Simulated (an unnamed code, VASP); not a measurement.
## One calculation of GaAs, two programs

```xyz
2
Lattice="4.1847 0.0000 0.0000 -2.0923 3.6240 0.0000 0.0000 0.0000 28.0000" Properties=species:S:1:pos:R:3 pbc="T T T"
Ga    0.0000    2.4160   14.2937
As    2.0923    1.2080   13.7063
```

Change from the starting cell: biaxial strain +0.040, atoms relaxed.

Alike in both runs: task relaxation of the atoms; functional PBE; dispersion D3(BJ); k mesh 9 × 9 × 1; occupations gaussian, width 0.02 eV; no spin polarisation.

```csv
,VASP,unnamed code
version,VASP 6.6.1,unnamed code
potentials or method,"VASP PAW PBE potentials, release 64 (Ga_d, As), cutoff 450 eV","scalar-relativistic, plane waves, PAW"
valence electrons in the cell,18,28
```

```tsv
	VASP	unnamed code	unnamed code less VASP
gap on the k mesh at the Fermi level, each at its own relaxed structure (eV)	0.37	0.36	-0.012
```

VASP's potentials hold 18 valence electrons a cell and the unnamed code's 28, so a difference there can come from the potentials and not from the codes. The unnamed code's warnings: stress scf threshold loose.
